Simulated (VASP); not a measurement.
# WSe2 (v_n3.pb) in VASP: single point with PBEsol+D3(BJ)

Aim: the single point of WSe2 (v_n3.pb) with PBEsol+D3(BJ).

Program: VASP 6.6.1. These are calculated values, not measurements. Logs are shortened: lines on timing, memory, paths and dates and some standing lists are left out, and cuts for length are marked.

## Step 1: The cell of the first run

The cell holds a slab with vacuum, 3 atoms: a = 3.240 Å, b = 3.240 Å, c = 25.289 Å, α = 90.00°, β = 90.00°, γ = 120.00°.

## Step 2: Single point, PBEsol+D3(BJ)

INCAR

```
SYSTEM = WSe2
ALGO = Normal ; DIPOL = 0.5 0.5 0.645
EDIFF = 1E-6 ; ENCUT = 400
GGA = PS ; GGA_COMPAT = .False.
IDIPOL = 3 ; ISIF = 2
ISMEAR = 0 ; IVDW = 12
LASPH = .True. ; LCHARG = .True.
LDIPOL = .True. ; LELF = .True.
LREAL = .False. ; LVACPOTAV = .True.
LVHAR = .True. ; LWAVE = .False.
NBANDS = 20 ; NELM = 120
NELMDL = -8 ; PREC = Accurate
SIGMA = 0.04
```

KPOINTS

```
k-points
0
Gamma
  12 12 1
  0 0 0
```

POSCAR

```
WSe2
1.0
    3.2404418038      0.0000000000      0.0000000000
   -1.6202209019      2.8063049216      0.0000000000
    0.0000000000      0.0000000000     25.2891205147
Se W
2 1
Direct
    0.3333333333      0.6666666667      0.5780539877
    0.3333333333      0.6666666667      0.7119483613
    1.0000000000      0.0000000000      0.6456833630
```

Potentials or basis: VASP PAW PBE potentials, release 64 (Se, W_sv).

Launch:

```sh
$ cat potpaw_PBE.64/Se/POTCAR potpaw_PBE.64/W_sv/POTCAR > POTCAR
$ mpirun -np 1 vasp_std > vasp.out
```

OUTCAR:

```text
SYSTEM = WSe2
   EDIFF = 1E-6
   ENCUT = 400
   GGA = PS
   ISIF = 2
   ISMEAR = 0
   IVDW = 12
   LASPH = .True.
   LREAL = .False.
   NELM = 120
   NELMDL = -8
   PREC = Accurate
 IVDW          = 12

 ion  position               nearest neighbor table
   1  0.333  0.667  0.578-   3 2.53   3 2.53   3 2.53
   2  0.333  0.667  0.712-   3 2.51   3 2.51   3 2.51
   3  0.000  0.000  0.646-   2 2.51   2 2.51   2 2.51   1 2.53   1 2.53   1 2.53

  LATTYP: Found a hexagonal cell.
 ALAT       =     3.2404418038
 C/A-ratio  =     7.8042199323

  Lattice vectors:

 A1 = (   3.2404418038,   0.0000000000,   0.0000000000)
 A2 = (  -1.6202209019,   2.8063049216,   0.0000000000)
 A3 = (   0.0000000000,   0.0000000000,  25.2891205147)

Analysis of symmetry for initial positions (statically):
=====================================================================
 Subroutine PRICEL returns:
 Original cell was already a primitive cell.

 Routine SETGRP: Setting up the symmetry group for a
 hexagonal supercell.

 Subroutine GETGRP returns: Found  6 space group operations
 (whereof  6 operations were pure point group operations)
 out of a pool of 24 trial point group operations.

The static configuration has the point symmetry C_3v.

Analysis of symmetry for dynamics (positions and initial velocities):
=====================================================================
 Subroutine PRICEL returns:
 Original cell was already a primitive cell.

 Routine SETGRP: Setting up the symmetry group for a
 hexagonal supercell.

 Subroutine GETGRP returns: Found  6 space group operations
 (whereof  6 operations were pure point group operations)
 out of a pool of 24 trial point group operations.

The dynamic configuration has the point symmetry C_3v.

 Subroutine INISYM returns: Found  6 space group operations
 (whereof  6 operations are pure point group operations),
 and found     1 'primitive' translations

----------------------------------------------------------------------------------------

                                     Primitive cell

  volume of cell :     229.9709

  direct lattice vectors                    reciprocal lattice vectors
     3.240441804  0.000000000  0.000000000     0.308599895  0.178170232  0.000000000
    -1.620220902  2.806304922  0.000000000     0.000000000  0.356340465  0.000000000
     0.000000000  0.000000000 25.289120515     0.000000000  0.000000000  0.039542696

  length of vectors
     3.240441804  3.240441804 25.289120515     0.356340465  0.356340465  0.039542696

  position of ions in fractional coordinates (direct lattice)
     0.333333333  0.666666667  0.578053988
     0.333333333  0.666666667  0.711948361
     0.000000000  0.000000000  0.645683363

  ion indices of the primitive-cell ions
   primitive index   ion index
                 1           1
                 2           2
                 3           3

----------------------------------------------------------------------------------------

 KPOINTS: k-points

Automatic generation of k-mesh.
 Grid dimensions read from file:
 generate k-points for:   12   12    1

 Generating k-lattice:

  Cartesian coordinates                     Fractional coordinates (reciprocal lattice)
     0.025716658  0.014847519  0.000000000     0.083333333  0.000000000  0.000000000
     0.000000000  0.029695039  0.000000000     0.000000000  0.083333333  0.000000000
     0.000000000  0.000000000  0.039542696     0.000000000  0.000000000  1.000000000

  Length of vectors
     0.029695039  0.029695039  0.039542696

  Shift w.r.t. Gamma in fractional coordinates (k-lattice)
     0.000000000  0.000000000  0.000000000

 Subroutine IBZKPT returns following result:
 ===========================================

 Found     19 irreducible k-points:

 Following reciprocal coordinates:
            Coordinates               Weight
  0.000000  0.000000  0.000000      1.000000
  0.083333 -0.000000  0.000000      6.000000
  0.166667 -0.000000  0.000000      6.000000
  0.250000 -0.000000  0.000000      6.000000
  0.333333 -0.000000  0.000000      6.000000
  0.416667 -0.000000  0.000000      6.000000
[... 11 lines left out ...]
  0.333333  0.250000  0.000000     12.000000
  0.333333  0.333333  0.000000      2.000000
   k-points           NKPTS =     19   k-points in BZ     NKDIM =     19   number of bands    NBANDS=     20
   number of dos      NEDOS =    301   number of ions     NIONS =      3
   total plane-waves  NPLWV =  96768
   dimension x,y,z NGX =    24 NGY =   24 NGZ =  168
   dimension x,y,z NGXF=    48 NGYF=   48 NGZF=  336
   ions per type =               2   1
   NGX,Y,Z   is equivalent  to a cutoff of  12.31, 12.31, 11.04 a.u.
   NGXF,Y,Z  is equivalent  to a cutoff of  24.63, 24.63, 22.09 a.u.
 SYSTEM =  WSe2
   PREC   = accura    normal or accurate (medium, high low for compatibility)
   ISTART =      0    job   : 0-new  1-cont  2-samecut
   ICHARG =      2    charge: 1-file 2-atom 10-const
   ISPIN  =      1    spin polarized calculation?
   LNONCOLLINEAR =      F non collinear calculations
   LSORBIT =      F    spin-orbit coupling
   LASPH  =      T    aspherical Exc in radial PAW
   ENCUT  =  400.0 eV  29.40 Ry    5.42 a.u.   5.28  5.28 41.24*2*pi/ulx,y,z
   NELM   =    120;   NELMIN=  2; NELMDL= -8     # of ELM steps
   EDIFF  = 0.1E-05   stopping-criterion for ELM
   LREAL  =      F    real-space projection
   EDIFFG = 0.1E-04   stopping-criterion for IOM
   NSW    =      0    number of steps for IOM
   IBRION =     -1    ionic relax: 0-MD 1-quasi-New 2-CG
   NFREE  =      0    steps in history (QN), initial steepest desc. (CG)
   ISIF   =      2    stress and relaxation
   ISYM   =      2    0-nonsym 1-usesym 2-fastsym
   POTIM  = 0.5000    time-step for ionic-motion
   TEBEG  =    0.0;   TEEND  =   0.0 temperature during run
   PSTRESS=    0.0 pullay stress
   NELECT =      26.0000    total number of electrons
   NUPDOWN=      -1.0000    fix difference up-down
   EMIN   =  10.00;   EMAX   =-10.00  energy-range for DOS
   EFERMI =   0.00;   METHOD = LEGACY
   ISMEAR =     0;   SIGMA  =   0.04  broadening in eV -4-tet -1-fermi 0-gaus
   EFERMI_NEDOS =   21; number of points for ismear=-14 and -15
   IALGO  =     38    algorithm
   IMIX   =      4    mixing-type and parameters
     AMIX     =   0.40;   BMIX     =  1.00
     AMIX_MAG =   1.60;   BMIX_MAG =  1.00
  volume/ion in A,a.u.               =      76.66       517.31
  Fermi-wavevector in a.u.,A,eV,Ry     =   0.791605  1.495916  8.525927  0.626638
  Thomas-Fermi vector in A             =   1.897178
   LORBIT       =      0    0 simple, 1 ext, 2 COOP (PROOUT), +10 PAW based schemes
   GGA     = PS    functional components
   LHFCALC =     F    Hartree Fock is set to
   AEXX    =    0.0000 exact exchange contribution
   IVDW    =    12    specifies the selected vdW correction
   LEPSILON=     F    determine dielectric tensor
   LRPA    =     F    only Hartree local field effects (RPA)
 non-spin polarized calculation
 Gauss-broadening in eV      SIGMA  =   0.04
  energy-cutoff  :      400.00
  volume of cell :      229.97
 maximum number of plane-waves:      4196
 NGX is ok and might be reduce to    24
   NGX = 11   NGY = 11   NGZ = 83

 dipolmoment           0.000000      0.000000     -0.000023 electrons x Angstroem

 number of electron      25.9999998 magnetization

 dipolmoment           0.000000      0.000000      0.001510 electrons x Angstroem

 Free energy of the ion-electron system (eV)
  ---------------------------------------------------
  ext. energy  EPLUGINS =         0.00000000
  ---------------------------------------------------
  free energy    TOTEN  =       -23.22052758 eV

  energy without entropy =      -23.22052758  energy(sigma->0) =      -23.22052758

 E-fermi :  -2.0287     XC(G=0):  -3.2471

 val. band max:       -2.2042398037   @ k =   0.3333   0.3333   0.0000
 cond. band min:      -0.6016063497   @ k =   0.1667   0.1667   0.0000
 fundamental gap:      1.6026334540
 Fermi energy:        -2.0287078821

 k-point     1 :       0.0000    0.0000    0.0000
  band No.  band energies     occupation
      1     -76.1296      2.00000
      2     -40.4132      2.00000
      3     -40.2280      2.00000
      4     -40.2280      2.00000
      5     -17.1701      2.00000
      6     -15.9097      2.00000
[... 12 lines left out ...]
     19       2.5843      0.00000
     20       2.9586      0.00000

 k-point     2 :       0.0833   -0.0000    0.0000
  band No.  band energies     occupation
      1     -76.1287      2.00000
      2     -40.4096      2.00000
      3     -40.2467      2.00000
      4     -40.2323      2.00000
      5     -17.0582      2.00000
      6     -15.8514      2.00000
[... 12 lines left out ...]
     19       2.7290      0.00000
     20       3.1476      0.00000

 k-point     3 :       0.1667   -0.0000    0.0000
  band No.  band energies     occupation
      1     -76.1263      2.00000
      2     -40.3999      2.00000
      3     -40.2975      2.00000
      4     -40.2443      2.00000
      5     -16.7368      2.00000
      6     -15.6840      2.00000
[... 12 lines left out ...]
     19       3.1353      0.00000
     20       3.5700      0.00000

 k-point     4 :       0.2500   -0.0000    0.0000
  band No.  band energies     occupation
      1     -76.1231      2.00000
      2     -40.3866      2.00000
      3     -40.3661      2.00000
      4     -40.2605      2.00000
      5     -16.2505      2.00000
      6     -15.4329      2.00000
[... 314 lines left out ...]
 k-point    18 :       0.3333    0.2500    0.0000
  band No.  band energies     occupation
      1     -76.1154      2.00000
      2     -40.4538      2.00000
      3     -40.3719      2.00000
      4     -40.3549      2.00000
      5     -14.7681      2.00000
      6     -14.6597      2.00000
[... 12 lines left out ...]
     19       4.9967      0.00000
     20       6.2563      0.00000

 k-point    19 :       0.3333    0.3333    0.0000
  band No.  band energies     occupation
      1     -76.1150      2.00000
      2     -40.4318      2.00000
      3     -40.4053      2.00000
      4     -40.3531      2.00000
      5     -14.6771      2.00000
      6     -14.5952      2.00000
[... 12 lines left out ...]
     19       4.4148      0.00000
     20       6.4878      0.00000

------------------------ aborting loop because EDIFF is reached ----------------------------------------

 Edisp (eV)   -0.87454

 E8    (eV) :    -0.6099

  FORCE on cell =-STRESS in cart. coord.  units (eV):
  Direction    XX          YY          ZZ          XY          YZ          ZX
  --------------------------------------------------------------------------------------
  -------------------------------------------------------------------------------------
  Total      -0.14259    -0.14259    -0.55729     0.00000     0.00000     0.00000
  in kB      -0.99342    -0.99342    -3.88259     0.00000     0.00000     0.00000
  external pressure =       -1.96 kB  Pullay stress =        0.00 kB

 VOLUME and BASIS-vectors are now :
 -----------------------------------------------------------------------------
  energy-cutoff  :      400.00
  volume of cell :      229.97
      direct lattice vectors                 reciprocal lattice vectors
     3.240441804  0.000000000  0.000000000     0.308599895  0.178170232  0.000000000
    -1.620220902  2.806304922  0.000000000     0.000000000  0.356340465  0.000000000
     0.000000000  0.000000000 25.289120515     0.000000000  0.000000000  0.039542696

 POSITION                                       TOTAL-FORCE (eV/Angst)
 -----------------------------------------------------------------------------------
     -0.00000      1.87087     14.61848         0.000000      0.000000      0.409938
     -0.00000      1.87087     18.00455         0.000000     -0.000000      0.104350
      0.00000      0.00000     16.32876        -0.000000      0.000000     -0.514287
 -----------------------------------------------------------------------------------
    total drift:                                0.000000     -0.000000      0.000400

  FREE ENERGIE OF THE ION-ELECTRON SYSTEM (eV)
  ---------------------------------------------------
  free  energy   TOTEN  =       -24.0950646896 eV

  energy  without entropy=      -24.0950646896  energy(sigma->0) =      -24.09506469

 vacuum level on the upper side and lower side of the slab         2.904         2.874
```

Run time: 96 s. Hardware: 1 thread of Intel Xeon Platinum 8488C (Sapphire Rapids), shared host; peak memory 0.33 GiB.

Results:

* Free energy: -24.0951 eV
* Largest force: 0.514 eV/Å
* Band gap on the k mesh: 1.60 eV, indirect (least direct gap 1.84 eV)
* Dispersion energy per atom: -0.292 eV

Forces in eV/Å, atoms in the order of the input:
```
Se   0.000  0.000  0.410
Se   0.000  0.000  0.104
W    0.000  0.000 -0.514
```

Caveat: the PAW data sets were made with another functional, which shifts forces and pressure a little; spin-orbit coupling is left out, which moves the levels of the heavy elements.
